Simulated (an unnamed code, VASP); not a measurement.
**Two plane-wave programs on SnAs2**

File INCAR:

```
SYSTEM = SnAs2
PREC = Accurate
ENCUT = 520
EDIFF = 1E-6
ISMEAR = 0
SIGMA = 0.1
LREAL = .False.
LASPH = .True.
NELM = 80
ALGO = Normal
ISIF = 2
LWAVE = .False.
LCHARG = .True.
GGA = PE
LELF = .True.
LVHAR = .True.
NBANDS = 19
```

Contents of KPOINTS:

```
Automatic mesh
0
Gamma
  8 8 8
  0 0 0
```

POSCAR

```
SnAs2
1.0
   -1.7825773611      1.7825773611      5.8000106112
    1.7825773611     -1.7825773611      5.8000106112
    1.7825773611      1.7825773611     -5.8000106112
Sn As
1 2
Direct
    0.0000000000      0.0000000000      0.0000000000
    0.3400000000      0.3400000000      0.0000000000
    0.6600000000      0.6600000000      0.0000000000
```

Input for the unnamed code:

```yaml
crystal:
  lattice:
    - [-1.7825773611, 1.7825773611, 5.8000106112]
    - [1.7825773611, -1.7825773611, 5.8000106112]
    - [1.7825773611, 1.7825773611, -5.8000106112]
  atoms:
    - { symbol: Sn, position: [0.0, 0.0, 0.0] }
    - { symbol: As, position: [0.34, 0.34, 0.0] }
    - { symbol: As, position: [0.66, 0.66, 0.0] }
basis:
  ecutwfc: 420
kpoints:
  mp_grid: { grid: [8, 8, 8] }
hamiltonian:
  xc: pbe
scf:
  occupations: { method: gaussian, width: 0.1 }
  lower_state_search: "off"
output:
  forces: true
  stress: true
  eigenvalues: true
```

Alike in both runs: task single point; functional PBE; k mesh 8 × 8 × 8; occupations gaussian, width 0.1 eV; no spin polarisation.

```csv
,VASP,unnamed code
version,VASP 6.6.1,unnamed code
potentials or method,"VASP PAW PBE potentials, release 64 (Sn_d, As)","scalar-relativistic, plane waves, PAW"
plane-wave cutoff (eV),520,420
valence electrons in the cell,24,44
```

```tsv
	VASP	unnamed code	unnamed code less VASP
gap on the k mesh at the Fermi level (eV)	none	none	-
pressure (GPa)	-5.8	-5.8	+0.01
traceless stress, the component that is largest in VASP (GPa)	-1.35	-1.34	+0.002
rms of the force components (eV/Å)	0.108	0.107	-0.0013
```

Atom by atom the forces differ by 0.001 eV/Å (rms over components). A gap of «none» marks a metal or a gap that the smearing closes. VASP's potentials hold 24 valence electrons a cell and the unnamed code's 44, so a difference there can come from the potentials and not from the codes.

Run times:

|  | unnamed code | VASP |
| --- | --- | --- |
| wall time | 6 s | not given |
| run on | 1 thread | 1 core |
| processor | Arm Neoverse V1 | virtual AMD Turin |
| launch command | `dft run input.yaml --threads 1 --pin off --max-ram 2560MiB --backend cpu --events-out ev --progress --plain --runs-dir out` | `mpirun -np 1 vasp_std > vasp.out` |

Each run was timed once on a shared host, so it is rough. A run may also have computed things that aren't shown. The unnamed code was a development build. These times show the scale of the cost.
